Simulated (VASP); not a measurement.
Set up this calculation in VASP 6.6.1, as the native input.

```yaml
Task: single point
Functional: BLYP
Potentials_or_basis: VASP PAW PBE potentials, release 64 (I)
Cutoff: 500 eV
k_mesh: 4 × 4 × 2
Occupations: fermi-dirac, width 0.1 eV
Spin: no spin polarisation
Dipole_correction: no
Further_INCAR_settings: ALGO = Normal; EDIFF = 1e-06; NBANDS = 22
```

The structure of I lies in POSCAR:

```
I
1.0
    6.4808877652     -2.4939388359      0.0000000000
    6.4808877652      2.4939388359      0.0000000000
    0.0000000000      0.0000000000     10.0089431546
I
4
Direct
    0.8526300055      0.1473699945      0.1211722215
    0.6473699945      0.3526300055      0.6211722215
    0.1473699945      0.8526300055      0.8788277785
    0.3526300055      0.6473699945      0.3788277785
```

The input as run:

INCAR

```
PREC = Accurate ; ENCUT = 500
EDIFF = 1E-6 ; ISMEAR = -1
SIGMA = 0.1 ; LREAL = False
LASPH = True ; NELM = 120
ALGO = Normal ; ISIF = 2
LWAVE = False ; LCHARG = True
GGA = B5 ; ALDAX = 1.0
AGGAX = 1.0 ; AGGAC = 1.0
ALDAC = 0.0 ; LELF = True
LVHAR = True ; NBANDS = 22
GGA_COMPAT = False
```

KPOINTS

```
regular mesh
0
Gamma
  4 4 2
```

Potentials or basis: VASP PAW PBE potentials, release 64 (I).

The run is started by

```sh
$ cat potpaw_PBE.64/I/POTCAR > POTCAR
$ mpirun -np 1 vasp_std > vasp.out
```

It gave:

The pressure is 0.0 GPa and the largest force is 0.007 eV/Å. The band gap on the k mesh is 1.06 eV.

Caveat: this functional lacks dispersion, which holds the molecules together, so the pressure and a relaxed volume are unreliable; the PAW data sets were made with another functional, which shifts forces and pressure a little; spin-orbit coupling is left out, which moves the levels of the heavy elements.

Run time: 3.3 min on 1 thread of Intel Xeon 8481C (shared host), peak memory 0.52 GiB.
